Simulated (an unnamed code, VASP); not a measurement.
Ru in VASP and in the unnamed code

```xyz
11
Lattice="2.7060 0.0000 0.0000 1.3530 2.3435 0.0000 0.0000 0.0000 38.8100" Properties=species:S:1:pos:R:3 pbc="T T T"
Ru    0.0000    0.0000    8.7636
Ru    1.3530    0.7812   10.8240
Ru    0.0000    0.0000   12.9672
Ru    1.3530    0.7812   15.1168
Ru    0.0000    0.0000   17.2691
Ru    1.3530    0.7812   19.4050
Ru    0.0000    0.0000   21.5409
Ru    1.3530    0.7812   23.6932
Ru    0.0000    0.0000   25.8428
Ru    1.3530    0.7812   27.9860
Ru    0.0000    0.0000   30.0464
```

Alike in both runs: functional PBE; k mesh 6 × 6 × 1; occupations gaussian, width 0.1 eV; no spin polarisation.

The unnamed code relaxed the structure, and its values are those at the end. VASP's run is a single point on that final structure, the one shown.

|  | VASP | unnamed code |
| --- | --- | --- |
| version | VASP 6.6.1 | unnamed code |
| potentials or method | VASP PAW PBE potentials, release 64 (Ru_pv) | scalar-relativistic, plane waves, PAW |
| plane-wave cutoff (eV) | 450 | 420 |
| valence electrons in the cell | 154 | 176 |

The unnamed code gave:

* gap on the k mesh at the Fermi level (eV): none
* rms of the force components (eV/Å): 0.001

**Question.** What did VASP give for the same quantities?

**Answer.** gap on the k mesh at the Fermi level (eV): none; rms of the force components (eV/Å): 0.004.

A gap of «none» marks a metal or a gap that the smearing closes. The functional is the same, so the differences come from potentials, cutoffs and numerics. VASP's potentials hold 154 valence electrons a cell and the unnamed code's 176, so a difference there can come from the potentials and not from the codes.

The k mesh is coarse, so the values compare programs but aren't converged.

Cost of the runs:

- unnamed code: 26 s of wall time on 4 threads of an Arm Neoverse V1, started by `dft run input.yaml --threads 4 --pin off --max-ram 8192MiB --backend cpu --events-out ev --progress --plain --runs-dir out`.

Each run was timed once on a host shared with other jobs, which can slow it. The unnamed code's time covers its whole relaxation, of 5 steps. The unnamed code was a development build. These times show the scale of the cost.
